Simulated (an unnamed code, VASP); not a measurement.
CsNiN in VASP and in the unnamed code

```xyz
3
Lattice="5.5370 0.0000 0.0000 -2.7685 4.7952 0.0000 0.0000 0.0000 3.4467" Properties=species:S:1:pos:R:3 pbc="T T T"
Cs    2.7685    1.5984    1.7233
Ni    0.0000    3.1968    0.0000
N     0.0000    3.1968    1.7233
```

Alike in both runs: task single point; functional PBE; k mesh 7 × 7 × 10; collinear spin; Hubbard terms Ni d U = 6.0 eV.

```csv
,VASP,unnamed code
version,VASP 6.6.1,unnamed code
potentials or method,"VASP PAW PBE potentials, release 64 (Cs_sv, Ni, N), cutoff 600 eV","plane waves, PAW"
occupations,"fermi-dirac, width 0.1 eV",fermi-dirac
valence electrons in the cell,24,32
```

```tsv
	VASP	unnamed code	unnamed code less VASP
gap on the k mesh at the Fermi level (eV)	none	none	-
net moment per atom (μB)	0.00	0.00	0.000
```

The programs project onto different local orbitals, so the same U acts differently, and such runs can settle in different states. A gap of «none» marks a metal or a gap that the smearing closes. VASP's potentials hold 24 valence electrons a cell and the unnamed code's 32, so a difference there can come from the potentials and not from the codes. The unnamed code's warnings: filled band counts differ across k points, seeded moment not kept.

Spin-orbit coupling is off throughout.
